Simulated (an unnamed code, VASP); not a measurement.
HC6: VASP beside the unnamed code

```
C H
1.0
     4.93269    0.00000    0.00000
     0.00000    8.52230    0.00000
     0.00000    0.00000   22.94161
C H
12 2
Cartesian
  0.0000 0.0000 4.0000
  2.4663 0.0000 4.0000
  1.2332 0.0000 4.7120
  3.6995 0.0000 4.7120
  1.2332 0.0000 6.1359
  3.6995 0.0000 6.1359
  0.0000 0.0000 6.8300
  2.4663 0.0000 6.8300
  0.0000 0.0000 8.3191
  2.4663 0.0000 8.3191
  1.2332 0.0000 8.9416
  3.6995 0.0000 8.9416
  0.7737 0.0000 11.9416
  1.6927 0.0000 11.9416
```

Alike in both runs: task single point; functional PBE; k mesh 6 × 3 × 1; occupations gaussian, width 0.1 eV; no spin polarisation.

|  | VASP | unnamed code |
| --- | --- | --- |
| version | VASP 6.6.1 | unnamed code |
| potentials or method | VASP PAW PBE potentials, release 64 (C, H) | scalar-relativistic, plane waves, PAW |
| plane-wave cutoff (eV) | 520 | 420 |
| valence electrons in the cell | 50 | 50 |

The unnamed code gave:

- gap on the k mesh at the Fermi level (eV): 0.08
- least direct gap on the mesh (eV): 0.08
- rms of the force components (eV/Å): 1.159

Task: Which values does VASP return?

Result: gap on the k mesh at the Fermi level (eV): 0.09; least direct gap on the mesh (eV): 0.09; rms of the force components (eV/Å): 1.154.

Atom by atom the forces differ by 0.015 eV/Å (rms over components). The functional is the same, so the differences come from potentials, cutoffs and numerics.

Time and hardware:

- unnamed code: 40 s of wall time on 1 thread of an Arm Neoverse V2, started by `dft run input.yaml --threads 1 --pin off --max-ram 3072MiB --backend cpu --events-out ev --progress --plain --runs-dir out`.

Each time is that of a single run on a host shared with other jobs, which can slow it. A run may also have computed things that aren't shown. The unnamed code was a development build. These times show the scale of the cost.
